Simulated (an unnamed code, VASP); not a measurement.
One calculation of Zn5O2, two programs

INCAR

```
  ALGO = Normal
  EDIFF = 1E-7
  EDIFFG = -0.08
  ENCUT = 600
  GGA = PE
  GGA_COMPAT = False
  IBRION = 2
  ISIF = 3
  ISMEAR = 0
  LASPH = True
  LCHARG = False
  LREAL = False
  LWAVE = False
  NELM = 120
  NELMIN = 4
  NSW = 36
  PREC = Accurate
  SIGMA = 0.2
```

Contents of KPOINTS:

```
k-points
0
Gamma
  4 4 4
```

File POSCAR:

```
Zn5O2
1.0
   -2.7418689700      2.7781534500      3.0036984900
    2.7418689700     -2.7781534500      3.0036984900
    2.7418689700      2.7781534500     -3.0036984900
Zn O
5 2
Direct
    0.7777849900      0.1078360500      0.3300510700
    0.7777849900      0.4477339200      0.6699489300
    0.2222150100      0.5522660800      0.3300510700
    0.2222150100      0.8921639500      0.6699489300
    0.5000000000      0.0000000000      0.5000000000
    0.8830586600      0.0000000000      0.8830586600
    0.1169413400      0.0000000000      0.1169413400
```

Input for the unnamed code:

```yaml
crystal:
  lattice:
    - [-2.74186897, 2.77815345, 3.00369849]
    - [2.74186897, -2.77815345, 3.00369849]
    - [2.74186897, 2.77815345, -3.00369849]
  atoms:
    - { symbol: Zn, position: [0.77778499, 0.10783605, 0.33005107] }
    - { symbol: Zn, position: [0.77778499, 0.44773392, 0.66994893] }
    - { symbol: Zn, position: [0.22221501, 0.55226608, 0.33005107] }
    - { symbol: Zn, position: [0.22221501, 0.89216395, 0.66994893] }
    - { symbol: Zn, position: [0.5, 0.0, 0.5] }
    - { symbol: O, position: [0.88305866, 0.0, 0.88305866] }
    - { symbol: O, position: [0.11694134, 0.0, 0.11694134] }
basis:
  ecutwfc: 420
kpoints:
  mp_grid: { grid: [4, 4, 4] }
hamiltonian:
  xc: pbe
scf:
  occupations: { method: gaussian, width: 0.2 }
  lower_state_search: "off"
output:
  forces: true
  stress: true
  eigenvalues: true
relax:
  adjacent_minimum: "off"
  f_tol: 0.08
  max_steps: 16
  cell: { stress_tol: 0.8 }
```

Alike in both runs: task relaxation of cell and atoms; functional PBE; k mesh 4 × 4 × 4; occupations gaussian, width 0.2 eV; no spin polarisation.

```csv
,VASP,unnamed code
version,VASP 6.6.1,unnamed code
potentials or method,"VASP PAW PBE potentials, release 64 (Zn, O), cutoff 600 eV","scalar-relativistic, plane waves, PAW"
valence electrons in the cell,72,72
```

VASP gave:

```
gap on the k mesh at the Fermi level, each at its own relaxed structure (eV) : none
relaxed volume (Å³/atom)                                                     : 16.68
relaxed cell length with the largest relative difference (Å)                 : 5.457
```

Task: Which values does the unnamed code return?

Result: gap on the k mesh at the Fermi level, each at its own relaxed structure (eV): none; relaxed volume (Å³/atom): 16.87; relaxed cell length with the largest relative difference (Å): 5.513.

A gap of «none» marks a metal or a gap that the smearing closes.

The k mesh is coarse, so the values compare programs but aren't converged. Noted on VASP's run: the volume moved by over 15 %.

Cost of the runs:

- unnamed code: 87 s of wall time on 1 thread of an Intel Xeon Platinum 8259CL (Skylake/Cascade Lake), started by `dft run input.yaml --threads 1 --pin off --max-ram 2560MiB --backend cpu --events-out ev --progress --plain --runs-dir out`.

Each time is that of a single run on a host shared with other jobs, which can slow it. The unnamed code's time covers its whole relaxation, of 13 steps. The unnamed code was a development build.
